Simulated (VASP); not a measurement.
# NiGe in VASP: single point with PBEsol

Aim: the single point of NiGe with PBEsol.

Everything below comes from runs of VASP 6.6.1. Logs are shortened: lines on timing, memory, paths and dates and some standing lists are left out, and cuts for length are marked.

## Step 1: The cell of the first run

The cell holds a slab with vacuum, 16 atoms: a = 3.440 Å, b = 5.311 Å, c = 25.902 Å, α = 90.00°, β = 90.00°, γ = 90.00°.

## Step 2: Single point, PBEsol

INCAR

```
PREC = Accurate
ENCUT = 520
EDIFF = 1E-6
ISMEAR = 0
SIGMA = 0.1
LREAL = Auto
LASPH = True
NELM = 80
ALGO = Fast
ISIF = 2
LWAVE = False
LCHARG = False
LDIPOL = True
IDIPOL = 3
DIPOL = 0.5 0.5 0.497
GGA = PS
NBANDS = 110
```

KPOINTS

```
Automatic mesh
0
Gamma
  10 7 1
```

POSCAR

```
NiGe
1.0
    3.4400167570      0.0000000000      0.0000000000
    0.0000000000      5.3107948293      0.0000000000
    0.0000000000      0.0000000000     25.9018652880
Ni Ge
8 8
Direct
    0.2500000000      0.9929865330      0.2895544362
    0.2500000000      0.4929865330      0.3166438570
    0.7500000000      0.5070134670      0.4003429337
    0.7500000000      0.0070134670      0.4274323546
    0.2500000000      0.9929865330      0.5111314313
    0.2500000000      0.4929865330      0.5382208521
    0.7500000000      0.5070134670      0.6219199288
    0.7500000000      0.0070134670      0.6490093497
    0.7500000000      0.1883574517      0.3389067196
    0.2500000000      0.8116425483      0.3780800712
    0.2500000000      0.3116425483      0.4496952171
    0.7500000000      0.6883574517      0.4888685687
    0.7500000000      0.1883574517      0.5604837147
    0.2500000000      0.8116425483      0.5996570663
    0.2500000000      0.3116425483      0.6712722122
    0.7500000000      0.6883574517      0.7104455638
```

Potentials or basis: VASP PAW PBE potentials, release 64 (Ni, Ge_d).

Started as:

```
> cat potpaw_PBE.64/Ni/POTCAR potpaw_PBE.64/Ge_d/POTCAR > POTCAR
> mpirun -np 1 vasp_std > vasp.out
```

OUTCAR:

```text
PREC = Accurate
   ENCUT = 520
   EDIFF = 1E-6
   ISMEAR = 0
   LREAL = Auto
   LASPH = True
   NELM = 80
   ISIF = 2
   GGA = PS

 ion  position               nearest neighbor table
   1  0.250  0.993  0.290-   9 2.38   9 2.38  10 2.49   2 2.75   2 2.75
   2  0.250  0.493  0.317-  10 2.32   9 2.43   9 2.43   1 2.75   1 2.75   3 2.77   3 2.77
   3  0.750  0.507  0.400-   9 2.32  11 2.38  11 2.38  10 2.43  10 2.43  12 2.49   4 2.75   4 2.75
                             2 2.77   2 2.77
   4  0.750  0.007  0.427-  12 2.32  10 2.38  10 2.38  11 2.43  11 2.43   9 2.49   3 2.75   3 2.75
                             5 2.77   5 2.77
   5  0.250  0.993  0.511-  11 2.32  13 2.38  13 2.38  12 2.43  12 2.43  14 2.49   6 2.75   6 2.75
                             4 2.77   4 2.77
   6  0.250  0.493  0.538-  14 2.32  12 2.38  12 2.38  13 2.43  13 2.43  11 2.49   5 2.75   5 2.75
                             7 2.77   7 2.77
   7  0.750  0.507  0.622-  13 2.32  15 2.38  15 2.38  14 2.43  14 2.43  16 2.49   8 2.75   8 2.75
                             6 2.77   6 2.77
   8  0.750  0.007  0.649-  16 2.32  14 2.38  14 2.38  15 2.43  15 2.43  13 2.49   7 2.75   7 2.75

   9  0.750  0.188  0.339-   3 2.32   1 2.38   1 2.38   2 2.43   2 2.43   4 2.49  10 2.83  10 2.83

  10  0.250  0.812  0.378-   2 2.32   4 2.38   4 2.38   3 2.43   3 2.43   1 2.49   9 2.83   9 2.83

  11  0.250  0.312  0.450-   5 2.32   3 2.38   3 2.38   4 2.43   4 2.43   6 2.49  12 2.83  12 2.83

  12  0.750  0.688  0.489-   4 2.32   6 2.38   6 2.38   5 2.43   5 2.43   3 2.49  11 2.83  11 2.83

  13  0.750  0.188  0.560-   7 2.32   5 2.38   5 2.38   6 2.43   6 2.43   8 2.49  14 2.83  14 2.83

  14  0.250  0.812  0.600-   6 2.32   8 2.38   8 2.38   7 2.43   7 2.43   5 2.49  13 2.83  13 2.83

  15  0.250  0.312  0.671-   7 2.38   7 2.38   8 2.43   8 2.43  16 2.83  16 2.83
  16  0.750  0.688  0.710-   8 2.32   7 2.49  15 2.83  15 2.83

  LATTYP: Found a simple orthorhombic cell.
 ALAT       =     3.4400167570
 B/A-ratio  =     1.5438281859
 C/A-ratio  =     7.5295753241

  Lattice vectors:

 A1 = (   3.4400167570,   0.0000000000,   0.0000000000)
 A2 = (   0.0000000000,   5.3107948293,   0.0000000000)
 A3 = (   0.0000000000,   0.0000000000,  25.9018652880)

Analysis of symmetry for initial positions (statically):
=====================================================================
 Subroutine PRICEL returns:
 Original cell was already a primitive cell.

 Routine SETGRP: Setting up the symmetry group for a
 simple orthorhombic supercell.

 Subroutine GETGRP returns: Found  2 space group operations
 (whereof  1 operations were pure point group operations)
 out of a pool of  8 trial point group operations.

The static configuration has the point symmetry C_1 .
 The point group associated with its full space group is C_1h.

Analysis of symmetry for dynamics (positions and initial velocities):
=====================================================================
 Subroutine PRICEL returns:
 Original cell was already a primitive cell.

 Routine SETGRP: Setting up the symmetry group for a
 simple orthorhombic supercell.

 Subroutine GETGRP returns: Found  2 space group operations
 (whereof  1 operations were pure point group operations)
 out of a pool of  8 trial point group operations.

The dynamic configuration has the point symmetry C_1 .
 The point group associated with its full space group is C_1h.

 Subroutine INISYM returns: Found  2 space group operations
 (whereof  1 operations are pure point group operations),
 and found     1 'primitive' translations

----------------------------------------------------------------------------------------

                                     Primitive cell

  volume of cell :     473.2070

  direct lattice vectors                    reciprocal lattice vectors
     3.440016757  0.000000000  0.000000000     0.290696258  0.000000000  0.000000000
     0.000000000  5.310794829  0.000000000     0.000000000  0.188295732  0.000000000
     0.000000000  0.000000000 25.901865288     0.000000000  0.000000000  0.038607258

  length of vectors
     3.440016757  5.310794829 25.901865288     0.290696258  0.188295732  0.038607258

  position of ions in fractional coordinates (direct lattice)
     0.250000000  0.992986533  0.289554436
     0.250000000  0.492986533  0.316643857
     0.750000000  0.507013467  0.400342934
     0.750000000  0.007013467  0.427432355
     0.250000000  0.992986533  0.511131431
     0.250000000  0.492986533  0.538220852
[... 8 lines left out ...]
     0.250000000  0.311642548  0.671272212
     0.750000000  0.688357452  0.710445564

  ion indices of the primitive-cell ions
   primitive index   ion index
                 1           1
                 2           2
                 3           3
                 4           4
                 5           5
                 6           6
[... 8 lines left out ...]
                15          15
                16          16

----------------------------------------------------------------------------------------

 KPOINTS: Automatic mesh

Automatic generation of k-mesh.
 Grid dimensions read from file:
 generate k-points for:   10    7    1

 Generating k-lattice:

  Cartesian coordinates                     Fractional coordinates (reciprocal lattice)
     0.029069626  0.000000000  0.000000000     0.100000000  0.000000000  0.000000000
     0.000000000  0.026899390  0.000000000     0.000000000  0.142857143  0.000000000
     0.000000000  0.000000000  0.038607258     0.000000000  0.000000000  1.000000000

  Length of vectors
     0.029069626  0.026899390  0.038607258

  Shift w.r.t. Gamma in fractional coordinates (k-lattice)
     0.000000000  0.000000000  0.000000000

 Subroutine IBZKPT returns following result:
 ===========================================

 Found     24 irreducible k-points:

 Following reciprocal coordinates:
            Coordinates               Weight
  0.000000  0.000000  0.000000      1.000000
  0.100000  0.000000  0.000000      2.000000
  0.200000  0.000000  0.000000      2.000000
  0.300000  0.000000  0.000000      2.000000
  0.400000  0.000000  0.000000      2.000000
  0.500000  0.000000  0.000000      1.000000
[... 16 lines left out ...]
  0.400000  0.428571  0.000000      4.000000
  0.500000  0.428571  0.000000      2.000000
   k-points           NKPTS =     24   k-points in BZ     NKDIM =     24   number of bands    NBANDS=    110
   number of dos      NEDOS =    301   number of ions     NIONS =     16
   total plane-waves  NPLWV = 219520
   dimension x,y,z NGX =    28 NGY =   40 NGZ =  196
   dimension x,y,z NGXF=    56 NGYF=   80 NGZF=  392
   ions per type =               8   8
   NGX,Y,Z   is equivalent  to a cutoff of  13.53, 12.52, 12.58 a.u.
   NGXF,Y,Z  is equivalent  to a cutoff of  27.06, 25.04, 25.16 a.u.
 SYSTEM =  unknown system
   PREC   = accura    normal or accurate (medium, high low for compatibility)
   ISTART =      0    job   : 0-new  1-cont  2-samecut
   ICHARG =      2    charge: 1-file 2-atom 10-const
   ISPIN  =      1    spin polarized calculation?
   LNONCOLLINEAR =      F non collinear calculations
   LSORBIT =      F    spin-orbit coupling
   LASPH  =      T    aspherical Exc in radial PAW
   ENCUT  =  520.0 eV  38.22 Ry    6.18 a.u.   6.40  9.87 48.16*2*pi/ulx,y,z
   NELM   =     80;   NELMIN=  2; NELMDL= -5     # of ELM steps
   EDIFF  = 0.1E-05   stopping-criterion for ELM
   LREAL  =      T    real-space projection
   EDIFFG = 0.1E-04   stopping-criterion for IOM
   NSW    =      0    number of steps for IOM
[... 5 lines left out ...]
   TEBEG  =    0.0;   TEEND  =   0.0 temperature during run
   PSTRESS=    0.0 pullay stress
   NELECT =     192.0000    total number of electrons
   NUPDOWN=      -1.0000    fix difference up-down
   EMIN   =  10.00;   EMAX   =-10.00  energy-range for DOS
   EFERMI =   0.00;   METHOD = LEGACY
   ISMEAR =     0;   SIGMA  =   0.10  broadening in eV -4-tet -1-fermi 0-gaus
   EFERMI_NEDOS =   21; number of points for ismear=-14 and -15
   IALGO  =     68    algorithm
   IMIX   =      4    mixing-type and parameters
     AMIX     =   0.40;   BMIX     =  1.00
     AMIX_MAG =   1.60;   BMIX_MAG =  1.00
  volume/ion in A,a.u.               =      29.58       199.58
  Fermi-wavevector in a.u.,A,eV,Ry     =   1.211969  2.290289 19.985176  1.468869
  Thomas-Fermi vector in A             =   2.347468
   LORBIT       =      0    0 simple, 1 ext, 2 COOP (PROOUT), +10 PAW based schemes
   GGA     = PS    functional components
   LHFCALC =     F    Hartree Fock is set to
   AEXX    =    0.0000 exact exchange contribution
   IVDW    =     0    specifies the selected vdW correction
   LEPSILON=     F    determine dielectric tensor
   LRPA    =     F    only Hartree local field effects (RPA)
 non-spin polarized calculation
 RMM-DIIS sequential band-by-band and
 Gauss-broadening in eV      SIGMA  =   0.10
  energy-cutoff  :      520.00
  volume of cell :      473.21
 maximum number of plane-waves:     12798
 NGX is ok and might be reduce to    28

 dipolmoment           0.000000      0.000000     -0.091389 electrons x Angstroem

 number of electron     192.0000065 magnetization

 dipolmoment           0.000000      0.000000      0.048248 electrons x Angstroem

 Free energy of the ion-electron system (eV)
  ---------------------------------------------------
  ext. energy  EPLUGINS =         0.00000000
  ---------------------------------------------------
  free energy    TOTEN  =       -89.36805722 eV

  energy without entropy =      -89.32628593  energy(sigma->0) =      -89.34717158

 E-fermi :   1.5615     XC(G=0):  -6.5248

 val. band max:        1.5544061126   @ k =   0.2000   0.4286   0.0000
 cond. band min:       1.5723758368   @ k =   0.3000   0.4286   0.0000
 fundamental gap:      0.0179697242
 Fermi energy:         1.5615016179

 k-point     1 :       0.0000    0.0000    0.0000
  band No.  band energies     occupation
      1     -23.0025      2.00000
      2     -22.9929      2.00000
      3     -22.9860      2.00000
      4     -22.9841      2.00000
      5     -22.9616      2.00000
      6     -22.9599      2.00000
[... 100 lines left out ...]
    107       5.6274      0.00000
    108       6.0733      0.00000
[... 2551 lines left out ...]
    107       4.9279      0.00000
    108       5.0868      0.00000
 [bands above 108 left out]

------------------------ aborting loop because EDIFF is reached ----------------------------------------

 vacuum level on the upper side and lower side of the slab       (xc-potential included)         0.076        -0.380

  FORCE on cell =-STRESS in cart. coord.  units (eV):
  Direction    XX          YY          ZZ          XY          YZ          ZX
  --------------------------------------------------------------------------------------
  -------------------------------------------------------------------------------------
  Total       -4.5738694     -6.2473482     -3.4914707      0.0000000     -0.1576402      0.0000000
  in kB      -15.4861413    -21.1521819    -11.8213715      0.0000000     -0.5337361      0.0000000
  external PRESSURE =     -16.1532315 kB  Pullay stress =       0.0000000 kB

 VOLUME and BASIS-vectors are now :
 -----------------------------------------------------------------------------
  energy-cutoff  :      520.00
  volume of cell :      473.21
      direct lattice vectors                 reciprocal lattice vectors
     3.440016757  0.000000000  0.000000000     0.290696258  0.000000000  0.000000000
     0.000000000  5.310794829  0.000000000     0.000000000  0.188295732  0.000000000
     0.000000000  0.000000000 25.901865288     0.000000000  0.000000000  0.038607258

 POSITION                                       TOTAL-FORCE (eV/Angst)
 -----------------------------------------------------------------------------------
      0.86000      5.27355      7.50000         0.000000      0.035765      1.620620
      0.86000      2.61815      8.20167         0.000000     -0.156152      0.565767
      2.58001      2.69264     10.36963         0.000000      0.132505     -0.014283
      2.58001      0.03725     11.07130         0.000000      0.038598     -0.276423
      0.86000      5.27355     13.23926         0.000000     -0.030436     -0.053268
      0.86000      2.61815     13.94092         0.000000     -0.015858     -0.039768
[... 8 lines left out ...]
      0.86000      1.65507     17.38720         0.000000      0.078478      0.285130
      2.58001      3.65573     18.40187         0.000000     -0.405276     -0.055535
 -----------------------------------------------------------------------------------
    total drift:                                0.000000      0.000364     -0.000796

  FREE ENERGIE OF THE ION-ELECTRON SYSTEM (eV)
  ---------------------------------------------------
  free  energy   TOTEN  =       -89.3680572238 eV

  energy  without entropy=      -89.3262859287  energy(sigma->0) =      -89.34717158

 vacuum level on the upper side and lower side of the slab         6.082         5.625
```

It took 79 min on 1 thread of Oxide Virtual Turin-like, shared host; peak memory 0.93 GiB.

Results:

| Property | Result |
| --- | --- |
| Free energy | -89.3681 eV |
| Largest force | 1.621 eV/Å |
| Band gap on the k mesh | zero (bands 96 and 97 overlap by 1.26 eV) |

Forces in eV/Å, atoms in the order of the input:
```
Ni   0.000  0.036  1.621
Ni   0.000 -0.156  0.566
Ni   0.000  0.133 -0.014
Ni   0.000  0.039 -0.276
Ni   0.000 -0.030 -0.053
Ni   0.000 -0.016 -0.040
Ni   0.000  0.160 -0.313
Ni   0.000  0.224 -0.058
Ge   0.000  0.103 -1.232
Ge   0.000 -0.239 -0.728
Ge   0.000  0.052  0.097
Ge   0.000 -0.010  0.017
Ge   0.000  0.126 -0.042
Ge   0.000 -0.093  0.226
Ge   0.000  0.078  0.285
Ge   0.000 -0.405 -0.056
```

Caveat: the PAW data sets were made with another functional, which shifts forces and pressure a little.
